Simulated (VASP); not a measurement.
# MgSe (P6_3mc) in VASP: notebook, part 3 of 3

VASP 6.6.1. The steps go on from the part before.

### Step 5. Electric field gradients, PBE (equal xx and yy strain of +3 %)

Input file INCAR:

```
PREC = Accurate
ENCUT = 520
EDIFF = 1E-8
ISMEAR = -1
SIGMA = 0.01
LREAL = False
LASPH = True
NELM = 120
ALGO = Normal
ISIF = 2
LWAVE = False
LCHARG = False
GGA = PE
LEFG = True
NBANDS = 16
GGA_COMPAT = False
```

Input file KPOINTS:

```
regular mesh
0
Gamma
  7 7 4
```

Input file POSCAR:

```
MgSe
1.0
    4.3481112297      0.0000000000      0.0000000000
   -2.1740556149      3.7655747834      0.0000000000
    0.0000000000      0.0000000000      6.8167178300
Mg Se
2 2
Direct
    0.6666666667      0.3333333333      0.4983122400
    0.3333333333      0.6666666667      0.9983122400
    0.6666666667      0.3333333333      0.8766877600
    0.3333333333      0.6666666667      0.3766877600
```

Potentials or basis: VASP PAW PBE potentials, release 64 (Mg, Se).

Command:

```sh
cat potpaw_PBE.64/Mg/POTCAR potpaw_PBE.64/Se/POTCAR > POTCAR
mpirun -np 1 vasp_std > vasp.out
```

OUTCAR:

```text
PREC = Accurate
   ENCUT = 520
   EDIFF = 1E-8
   ISMEAR = -1
   LREAL = False
   LASPH = True
   NELM = 120
   ISIF = 2
   GGA = PE

 ion  position               nearest neighbor table
   1  0.667  0.333  0.498-   3 2.58   4 2.64   4 2.64   4 2.64
   2  0.333  0.667  0.998-   4 2.58   3 2.64   3 2.64   3 2.64
   3  0.667  0.333  0.877-   1 2.58   2 2.64   2 2.64   2 2.64
   4  0.333  0.667  0.377-   2 2.58   1 2.64   1 2.64   1 2.64

  LATTYP: Found a hexagonal cell.
 ALAT       =     4.3481112297
 C/A-ratio  =     1.5677422839

  Lattice vectors:

 A1 = (   4.3481112297,   0.0000000000,   0.0000000000)
 A2 = (  -2.1740556149,   3.7655747834,   0.0000000000)
 A3 = (   0.0000000000,   0.0000000000,   6.8167178300)

Analysis of symmetry for initial positions (statically):
=====================================================================
 Subroutine PRICEL returns:
 Original cell was already a primitive cell.

 Routine SETGRP: Setting up the symmetry group for a
 hexagonal supercell.

 Subroutine GETGRP returns: Found 12 space group operations
 (whereof  6 operations were pure point group operations)
 out of a pool of 24 trial point group operations.

The static configuration has the point symmetry C_3v.
 The point group associated with its full space group is C_6v.

Analysis of symmetry for dynamics (positions and initial velocities):
=====================================================================
 Subroutine PRICEL returns:
 Original cell was already a primitive cell.

 Routine SETGRP: Setting up the symmetry group for a
 hexagonal supercell.

 Subroutine GETGRP returns: Found 12 space group operations
 (whereof  6 operations were pure point group operations)
[... 617 lines left out ...]

  FORCE on cell =-STRESS in cart. coord.  units (eV):
  Direction    XX          YY          ZZ          XY          YZ          ZX
  --------------------------------------------------------------------------------------
  -------------------------------------------------------------------------------------
  Total       -1.5406209     -1.5406209     -0.0387195      0.0000000     -0.0000000      0.0000000
  in kB      -22.1156204    -22.1156204     -0.5558193      0.0000000     -0.0000000      0.0000000
  external PRESSURE =     -14.9290200 kB  Pullay stress =       0.0000000 kB

 VOLUME and BASIS-vectors are now :
 -----------------------------------------------------------------------------
  energy-cutoff  :      520.00
  volume of cell :      111.61
      direct lattice vectors                 reciprocal lattice vectors
     4.348111230  0.000000000  0.000000000     0.229984917  0.132781854  0.000000000
    -2.174055615  3.765574783  0.000000000     0.000000000  0.265563707  0.000000000
     0.000000000  0.000000000  6.816717830     0.000000000  0.000000000  0.146698165

 POSITION                                       TOTAL-FORCE (eV/Angst)
 -----------------------------------------------------------------------------------
      2.17406      1.25519      3.39685         0.000000     -0.000000     -0.173731
     -0.00000      2.51038      6.80521         0.000000      0.000000     -0.173731
      2.17406      1.25519      5.97613         0.000000     -0.000000      0.173731
     -0.00000      2.51038      2.56777        -0.000000      0.000000      0.173731
 -----------------------------------------------------------------------------------
    total drift:                               -0.000000     -0.000000     -0.000023

  FREE ENERGIE OF THE ION-ELECTRON SYSTEM (eV)
  ---------------------------------------------------
  free  energy   TOTEN  =       -15.0256771856 eV

  energy  without entropy=      -15.0256771856  energy(sigma->0) =      -15.02567719

 Electric field gradients (V/A^2)
---------------------------------------------------------------------
 ion       V_xx      V_yy      V_zz      V_xy      V_xz      V_yz
---------------------------------------------------------------------
   1       1.118     1.118    -2.236     0.000     0.000    -0.000
   2       1.118     1.118    -2.236     0.000    -0.000     0.000
   3       6.901     6.901   -13.802    -0.000     0.000    -0.000
   4       6.901     6.901   -13.802    -0.000    -0.000     0.000
---------------------------------------------------------------------

 Electric field gradients after diagonalization (V/A^2)
 (convention: |V_zz| > |V_xx| > |V_yy|)
----------------------------------------------------------------------
 ion       V_xx      V_yy      V_zz     asymmetry (V_yy - V_xx)/ V_zz
----------------------------------------------------------------------
   1       1.118     1.118    -2.236       0.000
   2       1.118     1.118    -2.236       0.000
   3       6.901     6.901   -13.802       0.000
   4       6.901     6.901   -13.802       0.000
----------------------------------------------------------------------

           NMR quadrupolar parameters

 Cq : quadrupolar parameter    Cq=e*Q*V_zz/h
 eta: asymmetry parameters     (V_yy - V_xx)/ V_zz
 Q  : nuclear electric quadrupole moment in mb (millibarn)
----------------------------------------------------------------------
 ion       Cq(MHz)       eta       Q (mb)
----------------------------------------------------------------------
   1      -0.005       0.000       1.000
   2      -0.005       0.000       1.000
   3      -0.033       0.000       1.000
   4      -0.033       0.000       1.000
----------------------------------------------------------------------
```

stdout:

```text
POSCAR found type information on POSCAR MgSe
 POSCAR found :  2 types and       4 ions
 scaLAPACK will be used
 LDA part: xc-table for (Slater+PW92), standard interpolation
 POSCAR, INCAR and KPOINTS ok, starting setup
 FFT: planning ... GRIDC
 FFT: planning ... GRID_SOFT
 FFT: planning ... GRID
 WAVECAR not read
 entering main loop
ion   1

ion   2

ion   3

ion   4
```

It took 69 s on 1 thread of Intel Xeon 8259CL, shared host; peak memory 0.24 GiB.

What came out:

```yaml
Free_energy: -15.0257 eV
Pressure: -1.5 GPa
Largest_force: 0.174 eV/Å
Band_gap_on_the_k_mesh: 2.36 eV
Largest_electric_field_gradient_by_atom: Mg -2.2; Se -13.8 V/Å²
```

Forces on the atoms (eV/Å):
```
Mg   0.000  0.000 -0.174
Mg   0.000  0.000 -0.174
Se   0.000  0.000  0.174
Se   0.000  0.000  0.174
```

Electric field gradients, principal values (V/Å²):
```csv
atom,least,middle,greatest (by size)
1 Mg,1.118,1.118,-2.236
2 Mg,1.118,1.118,-2.236
3 Se,6.901,6.901,-13.802
4 Se,6.901,6.901,-13.802
```

Caveat: the cell differs from its parent crystal (equal xx and yy strain of +3 %); without QUAD_EFG the Cq values of the log hold for a quadrupole moment of 1 mb, not for the nuclei.

### Step 6. Summary

```csv
cell,gap on the mesh (eV),pressure (GPa),largest force (eV/Å)
"a = 4.137, b = 4.137, c = 6.817 Å, angles 90.0, 90.0, 120.0°, 4 atoms",2.87,3.3,0.15
"a = 4.264, b = 4.264, c = 6.817 Å, angles 90.0, 90.0, 120.0°, 4 atoms",2.56,0.1,0.07
"a = 4.348, b = 4.348, c = 6.817 Å, angles 90.0, 90.0, 120.0°, 4 atoms",2.36,-1.5,0.17
```

Alike in all rows: task electric field gradients; level PBE; potentials or basis VASP PAW PBE potentials, release 64 (Mg, Se); no spin polarisation; k mesh 7 × 7 × 4; cutoff (eV) 520; smearing fermi-dirac 0.01 eV.

Caveats: the cell stands under pressure (at least some runs).

Absolute energies hang on the potentials; compare differences alone.
